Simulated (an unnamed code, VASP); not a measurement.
## Two plane-wave programs on Si5P

The input INCAR:

```
PREC = Accurate
ENCUT = 600
EDIFF = 1E-6
ISMEAR = 0
SIGMA = 0.1
LREAL = F
LASPH = T
NELM = 80
ALGO = Normal
ISIF = 3
LWAVE = F
LCHARG = F
GGA = PE
IBRION = 2
NSW = 90
EDIFFG = -0.04
```

KPOINTS

```
regular mesh
0
Gamma
  6 6 4
```

The input POSCAR:

```
Si5P
1.0
    5.4271464800      0.0000000000      0.0000000000
   -2.7135732400      4.7000467200      0.0000000000
    0.0000000000      0.0000000000      4.0965064500
Si P
5 1
Direct
    0.3333333300      0.6666666700      0.0000000000
    0.6666666700      0.3333333300      0.0000000000
    0.5000000000      0.0000000000      0.5000000000
    0.5000000000      0.5000000000      0.5000000000
    0.0000000000      0.5000000000      0.5000000000
    0.0000000000      0.0000000000      0.0000000000
```

Input for the unnamed code:

```yaml
crystal:
  lattice:
    - [5.42714648, 0.0, 0.0]
    - [-2.71357324, 4.70004672, 0.0]
    - [0.0, 0.0, 4.09650645]
  atoms:
    - { symbol: Si, position: [0.33333333, 0.66666667, 0.0] }
    - { symbol: Si, position: [0.66666667, 0.33333333, 0.0] }
    - { symbol: Si, position: [0.5, 0.0, 0.5] }
    - { symbol: Si, position: [0.5, 0.5, 0.5] }
    - { symbol: Si, position: [0.0, 0.5, 0.5] }
    - { symbol: P, position: [0.0, 0.0, 0.0] }
basis:
  ecutwfc: 420
kpoints:
  mp_grid: { grid: [6, 6, 4] }
hamiltonian:
  xc: pbe
scf:
  occupations: { method: gaussian, width: 0.1 }
  lower_state_search: "off"
output:
  forces: true
  stress: true
  eigenvalues: true
relax:
  adjacent_minimum: "off"
  f_tol: 0.04
  max_steps: 70
  cell: { stress_tol: 0.4 }
```

Change from the starting cell: species swapped into the SmFe5 type (P6/mmm, No. 191).

Alike in both runs: task relaxation of cell and atoms; functional PBE; k mesh 6 × 6 × 4; occupations gaussian, width 0.1 eV; no spin polarisation.

|  | VASP | unnamed code |
| --- | --- | --- |
| version | VASP 6.6.1 | unnamed code |
| potentials or method | VASP PAW PBE potentials, release 64 (Si, P) | scalar-relativistic, plane waves, PAW |
| plane-wave cutoff (eV) | 600 | 420 |
| valence electrons in the cell | 25 | 25 |

|  | VASP | unnamed code | unnamed code less VASP |
| --- | --- | --- | --- |
| gap on the k mesh at the Fermi level, each at its own relaxed structure (eV) | none | none | - |
| relaxed volume (Å³/atom) | 16.32 | 16.26 | -0.056 |
| relaxed length of the cell vector where the two differ most in proportion (Å) | 5.393 | 5.379 | -0.0141 |

A gap of «none» marks a metal or a gap that the smearing closes.

The k mesh is coarse, so the values compare programs but aren't converged.

Run times:

- unnamed code: 23 s of wall time on 1 thread of an Intel Xeon at 2.7 GHz, started by `dft run input.yaml --threads 1 --pin off --max-ram 2560MiB --backend cpu --events-out ev --progress --plain --runs-dir out`.

Each time is that of a single run on a host shared with other jobs, which can slow it. The unnamed code's time covers its whole relaxation, of 6 steps. The unnamed code was a development build. These times show the scale of the cost.
